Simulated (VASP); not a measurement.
# ZrS2 (P-3m1) in VASP: a series of runs

ZrS2 is run at these levels: HSE06, r2SCAN+rVV10; tasks: single point, relaxation of cell and atoms.

All numbers are computed with VASP 6.6.1; they aren't measurements. Logs are shortened: lines on timing, memory, paths and dates and some standing lists are left out, and cuts for length are marked.

### Step 1. The cell of the first run

Symmetry: P-3m1, No. 164, trigonal system. Conventional cell: a = 3.674 Å, b = 3.674 Å, c = 5.857 Å, α = 90.00°, β = 90.00°, γ = 120.00°. Within 3.4 Å of Zr (site symmetry -3m) lie 6 S at 2.57 Å. Within 3.4 Å of S (site symmetry 3m) lie 3 Zr at 2.57 Å.

### Step 2. Single point, HSE06

Input file POSCAR:

```
ZrS2
1.0
    3.6743994548      0.0000000000      0.0000000000
   -1.8371997274      3.1821232716      0.0000000000
    0.0000000000      0.0000000000      5.8568616098
Zr S
1 2
Direct
    0.0000000000      0.0000000000      0.0000000000
    0.3333333333      0.6666666667      0.2462322151
    0.6666666667      0.3333333333      0.7537677849
```

Input file INCAR.step1:

```
SYSTEM = ZrS2
ALGO = Normal
EDIFF = 1E-5
ENCUT = 400
GGA = PE
GGA_COMPAT = .False.
ISIF = 2
ISMEAR = 0
LASPH = .True.
LCHARG = .False.
LREAL = .False.
LWAVE = .True.
NBANDS = 19
NELM = 120
PREC = Accurate
SIGMA = 0.01
```

Input file INCAR.step2:

```
SYSTEM = ZrS2
ALGO = Normal
EDIFF = 1E-6
ENCUT = 400
GGA = PE
GGA_COMPAT = .False.
HFSCREEN = 0.2079
ISIF = 2
ISMEAR = 0
ISTART = 1
LASPH = .True.
LCHARG = .False.
LHFCALC = .True.
LREAL = .False.
LWAVE = .False.
NBANDS = 19
NELM = 120
PREC = Accurate
PRECFOCK = Normal
SIGMA = 0.01
```

Input file KPOINTS:

```
k-points
0
Gamma
  6 6 4
  0 0 0
```

Potentials or basis: VASP PAW PBE potentials, release 64 (Zr_sv, S).

Command:

```sh
cat potpaw_PBE.64/Zr_sv/POTCAR potpaw_PBE.64/S/POTCAR > POTCAR
cp INCAR.step1 INCAR
mpirun -np 1 vasp_std > vasp.out
cp INCAR.step2 INCAR
mpirun -np 1 vasp_std > vasp.out
```

OUTCAR:

```text
SYSTEM = ZrS2
   EDIFF = 1E-6
   ENCUT = 400
   GGA = PE
   HFSCREEN = 0.2079
   ISIF = 2
   ISMEAR = 0
   ISTART = 1
   LASPH = .True.
   LHFCALC = .True.
   LREAL = .False.
   NELM = 120
   PREC = Accurate
   PRECFOCK = Normal

 ion  position               nearest neighbor table
   1  0.000  0.000  0.000-   2 2.57   3 2.57   3 2.57   2 2.57   3 2.57   2 2.57
   2  0.333  0.667  0.246-   1 2.57   1 2.57   1 2.57
   3  0.667  0.333  0.754-   1 2.57   1 2.57   1 2.57

  LATTYP: Found a hexagonal cell.
 ALAT       =     3.6743994548
 C/A-ratio  =     1.5939643149

  Lattice vectors:

 A1 = (   3.6743994548,   0.0000000000,   0.0000000000)
 A2 = (  -1.8371997274,   3.1821232716,   0.0000000000)
 A3 = (   0.0000000000,   0.0000000000,   5.8568616098)

Analysis of symmetry for initial positions (statically):
=====================================================================
 Subroutine PRICEL returns:
 Original cell was already a primitive cell.

 Routine SETGRP: Setting up the symmetry group for a
 hexagonal supercell.

 Subroutine GETGRP returns: Found 12 space group operations
 (whereof 12 operations were pure point group operations)
 out of a pool of 24 trial point group operations.

The static configuration has the point symmetry D_3d.

Analysis of symmetry for dynamics (positions and initial velocities):
=====================================================================
 Subroutine PRICEL returns:
 Original cell was already a primitive cell.

 Routine SETGRP: Setting up the symmetry group for a
 hexagonal supercell.

 Subroutine GETGRP returns: Found 12 space group operations
 (whereof 12 operations were pure point group operations)
 out of a pool of 24 trial point group operations.

The dynamic configuration has the point symmetry D_3d.

 Subroutine INISYM returns: Found 12 space group operations
 (whereof 12 operations are pure point group operations),
 and found     1 'primitive' translations

----------------------------------------------------------------------------------------

                                     Primitive cell

  volume of cell :      68.4807

[... 89 lines left out ...]
   EDIFF  = 0.1E-05   stopping-criterion for ELM
   LREAL  =      F    real-space projection
   EDIFFG = 0.1E-04   stopping-criterion for IOM
   NSW    =      0    number of steps for IOM
   IBRION =     -1    ionic relax: 0-MD 1-quasi-New 2-CG
   NFREE  =      0    steps in history (QN), initial steepest desc. (CG)
   ISIF   =      2    stress and relaxation
   ISYM   =      3    0-nonsym 1-usesym 2-fastsym
   POTIM  = 0.5000    time-step for ionic-motion
   TEBEG  =    0.0;   TEEND  =   0.0 temperature during run
   PSTRESS=    0.0 pullay stress
   NELECT =      24.0000    total number of electrons
   NUPDOWN=      -1.0000    fix difference up-down
   EMIN   =  10.00;   EMAX   =-10.00  energy-range for DOS
   EFERMI =   0.00;   METHOD = LEGACY
   ISMEAR =     0;   SIGMA  =   0.01  broadening in eV -4-tet -1-fermi 0-gaus
   EFERMI_NEDOS =   21; number of points for ismear=-14 and -15
   IALGO  =     38    algorithm
   IMIX   =      1    mixing-type and parameters
     AMIX     =   0.40;   BMIX     =  1.00
     AMIX_MAG =   1.60;   BMIX_MAG =  1.00
  volume/ion in A,a.u.               =      22.83       154.04
  Fermi-wavevector in a.u.,A,eV,Ry     =   1.154221  2.181162 18.126050  1.332227
  Thomas-Fermi vector in A             =   2.290860
   LORBIT       =      0    0 simple, 1 ext, 2 COOP (PROOUT), +10 PAW based schemes
   GGA     = PE    functional components
   LHFCALC =     T    Hartree Fock is set to
   PRECFOCK=normal    Normal, Fast or Accurate (Low or Medium for compatibility)
   ENCUT4O =  -1.0   cutoff for four orbital integrals eV
   NKREDX  =     1    reduce k-point grid by
   NKREDY  =     1    reduce k-point grid by
   NKREDZ  =     1    reduce k-point grid by
   AEXX    =    0.2500 exact exchange contribution
   HFSCREEN=    0.2079 screening length (either q_TF or 0.3 A-1)
   HFSCREENC=   0.2079 screening length for correlation (either q_TF or 0.3 A-1)
   ENCUTFOCK=  -1.0 apply spherical cutoff to Coloumb kernel
   IVDW    =     0    specifies the selected vdW correction
   LEPSILON=     F    determine dielectric tensor
   LRPA    =     F    only Hartree local field effects (RPA)
 non-spin polarized calculation
 Gauss-broadening in eV      SIGMA  =   0.01
  energy-cutoff  :      400.00
  volume of cell :       68.48
 maximum number of plane-waves:      1254
  NGX = 18; NGY = 18; NGZ = 30

 number of electron      24.0000004 magnetization

 Free energy of the ion-electron system (eV)
  ---------------------------------------------------
  ext. energy  EPLUGINS =         0.00000000
  ---------------------------------------------------
  free energy    TOTEN  =       -25.41833831 eV

  energy without entropy =      -25.41833831  energy(sigma->0) =      -25.41833831

 E-fermi :   4.2882     XC(G=0):  -7.9443

 val. band max:        4.1416135018   @ k =   0.0000   0.0000   0.0000
 cond. band min:       5.8167331733   @ k =   0.5000  -0.0000   0.5000
 fundamental gap:      1.6751196715
 Fermi energy:         4.2881943474

 k-point     1 :       0.0000    0.0000    0.0000
  band No.  band energies     occupation
      1     -48.3428      2.00000
      2     -25.0170      2.00000
      3     -24.8352      2.00000
      4     -24.8352      2.00000
      5      -9.9940      2.00000
      6      -8.3171      2.00000
[... 505 lines left out ...]
      6      -8.5437      2.00000
[... 11 lines left out ...]
     18      13.3233      0.00000
     19      13.8578      0.00000

------------------------ aborting loop because EDIFF is reached ----------------------------------------

  FORCE on cell =-STRESS in cart. coord.  units (eV):
  Direction    XX          YY          ZZ          XY          YZ          ZX
  --------------------------------------------------------------------------------------
  -------------------------------------------------------------------------------------
  Total       -0.1076951     -0.1076951      0.1972958     -0.0000000      0.0000000      0.0000000
  in kB       -2.5196391     -2.5196391      4.6159384     -0.0000000      0.0000000      0.0000000
  external PRESSURE =      -0.1411133 kB  Pullay stress =       0.0000000 kB

 VOLUME and BASIS-vectors are now :
 -----------------------------------------------------------------------------
  energy-cutoff  :      400.00
  volume of cell :       68.48
      direct lattice vectors                 reciprocal lattice vectors
     3.674399455  0.000000000  0.000000000     0.272153317  0.157127791  0.000000000
    -1.837199727  3.182123272  0.000000000     0.000000000  0.314255582  0.000000000
     0.000000000  0.000000000  5.856861610     0.000000000  0.000000000  0.170739906

 POSITION                                       TOTAL-FORCE (eV/Angst)
 -----------------------------------------------------------------------------------
      0.00000      0.00000      0.00000         0.000000      0.000000      0.000000
     -0.00000      2.12142      1.44215         0.000000     -0.000000     -0.184853
      1.83720      1.06071      4.41471        -0.000000      0.000000      0.184853
 -----------------------------------------------------------------------------------
    total drift:                               -0.000000      0.000000      0.000000

  FREE ENERGIE OF THE ION-ELECTRON SYSTEM (eV)
  ---------------------------------------------------
  free  energy   TOTEN  =       -25.4183383141 eV

  energy  without entropy=      -25.4183383141  energy(sigma->0) =      -25.41833831
```

Run time: 31 min. Hardware: 1 thread of Intel Xeon 6975P-C (Granite Rapids), shared host; peak memory 0.27 GiB.

Results:

* Free energy: -25.4183 eV
* Pressure: 0.0 GPa
* Largest force: 0.185 eV/Å
* Band gap on the k mesh: 1.68 eV (least direct gap 2.38 eV)

Forces in eV/Å, atoms in the order of the input:
```
Zr   0.000  0.000  0.000
S    0.000  0.000 -0.185
S    0.000  0.000  0.185
```

Levels at points of the mesh, in eV from the valence-band top:
```tsv
k point	band 8	band 9	band 10	band 11	band 12	band 13	band 14	band 15	band 16	band 17
(0.00, 0.00, 0.00)	-3.20	-3.20	-0.19	-0.19	0.00	2.38	2.38	3.29	5.84	5.84
(0.50, 0.00, 0.00)	-2.98	-2.83	-2.75	-2.11	-1.49	1.84	4.28	4.58	6.77	6.94
(0.00, 0.00, 0.50)	-3.15	-3.15	-1.98	-0.34	-0.34	2.34	2.34	3.64	6.28	6.28
(0.50, 0.00, 0.50)	-3.70	-3.01	-2.56	-1.19	-0.93	1.68	4.26	4.58	6.21	6.60
```

Caveat: the PAW data sets were made with another functional, which shifts forces and pressure a little; this functional lacks dispersion, which binds layers or chains, so the pressure and a relaxed spacing across them are unreliable.

### Step 3. Relaxation of cell and atoms, r2SCAN+rVV10

This run uses another cell than the first one, of 21.85 Å³/atom.

Input file POSCAR:

```
ZrS2
1.0
    3.6390988383      0.0000000000      0.0000000000
   -1.8195494191      3.1515520408      0.0000000000
    0.0000000000      0.0000000000      5.7155297483
Zr S
1 2
Direct
    0.0000000000      0.0000000000      0.0000000000
    0.3333333333      0.6666666667      0.2549569101
    0.6666666667      0.3333333333      0.7450430899
```

Input file INCAR.step1:

```
PREC = Accurate ; ENCUT = 550
ISMEAR = -1 ; SIGMA = 0.02
LREAL = False ; LASPH = True
NELM = 120 ; GGA = PE
ALGO = Normal ; EDIFF = 1E-5
LWAVE = True ; LCHARG = False
GGA_COMPAT = False ; IBRION = 2
ISIF = 3 ; EDIFFG = -0.005
NELMIN = 4 ; NSW = 100
```

Input file INCAR.step2:

```
PREC = Accurate ; ENCUT = 550
EDIFF = 1E-7 ; ISMEAR = -1
SIGMA = 0.02 ; LREAL = False
LASPH = True ; NELM = 120
ALGO = Normal ; ISIF = 3
LWAVE = False ; LCHARG = False
METAGGA = R2SCAN ; LMIXTAU = True
LUSE_VDW = True ; IVDW_NL = 2
BPARAM = 11.95 ; CPARAM = 0.0093
IBRION = 2 ; NSW = 80
EDIFFG = -0.005 ; ISTART = 1
GGA_COMPAT = False ; NELMIN = 4
```

Input file KPOINTS:

```
regular mesh
0
Gamma
  12 12 4
```

Potentials or basis: VASP PAW PBE potentials, release 64 (Zr_sv, S).

Command:

```sh
cat potpaw_PBE.64/Zr_sv/POTCAR potpaw_PBE.64/S/POTCAR > POTCAR
cp INCAR.step1 INCAR
mpirun -np 1 vasp_std > vasp.out
cp INCAR.step2 INCAR
mpirun -np 1 vasp_std > vasp.out
```

It took 53 min on 1 thread of Intel Xeon Platinum 8488C (Sapphire Rapids), shared host; peak memory 0.4 GiB.

It converged, with:

```
Free energy                           : -43.6463 eV
Relaxed volume                        : 22.82 Å³/atom
Relaxed cell                          : a = 3.674 Å, b = 3.674 Å, c = 5.856 Å, α = 90.00°, β = 90.00°, γ = 120.00°
Space group after relaxing (to 0.1 Å) : P-3m1 (No. 164)
Energy gained by relaxing             : 4.9 meV/atom
Ionic steps                           : 11
Pressure after relaxing               : 0.0 GPa
Band gap on the k mesh                : 1.16 eV (least direct gap 1.81 eV)
```

The path:
```
step  energy change (eV)  largest force (eV/Å)  pressure (GPa)  volume (Å³)
   1              0.0000                0.0499            1.62        65.55
   2             -0.0012                0.3647           -1.55        67.67
   3             -0.0058                0.2195           -0.11        66.66
   4             -0.0093                0.1343           -0.02        66.95
   5             -0.0109                0.0273            0.09        67.33
   6             -0.0127                0.0191            0.08        67.60
   7             -0.0148                0.0025            0.09        68.43
   8             -0.0148                0.0016            0.09        68.39
   9             -0.0147                0.0331           -0.25        68.64
  10             -0.0148                0.0081           -0.01        68.46
  11             -0.0148                0.0001            0.00        68.47
```

Final structure:
```
Zr S
1.0
     3.67440    0.00000    0.00000
    -1.83720    3.18212    0.00000
     0.00000    0.00000    5.85606
Zr S
1 2
Cartesian
  1.8372 3.1821 0.0000
  0.0000 2.1214 1.4434
  1.8372 1.0607 4.4127
```

Levels at points of the mesh, in eV from the valence-band top:
| k point | band 9 | band 10 | band 11 | band 12 | band 13 | band 14 | band 15 | band 16 |
| --- | --- | --- | --- | --- | --- | --- | --- | --- |
| (0.00, 0.00, 0.00) | -3.01 | -0.20 | -0.20 | -0.01 | 1.80 | 1.80 | 2.65 | 5.17 |
| (0.50, 0.00, 0.00) | -2.66 | -2.58 | -1.98 | -1.39 | 1.34 | 3.55 | 3.86 | 6.01 |
| (0.00, 0.00, 0.50) | -2.96 | -1.90 | -0.35 | -0.35 | 1.76 | 1.76 | 3.03 | 5.58 |
| (0.50, 0.00, 0.50) | -2.83 | -2.40 | -1.10 | -0.85 | 1.16 | 3.53 | 3.85 | 5.48 |

Caveat: the PAW data sets were made with another functional, which shifts forces and pressure a little.
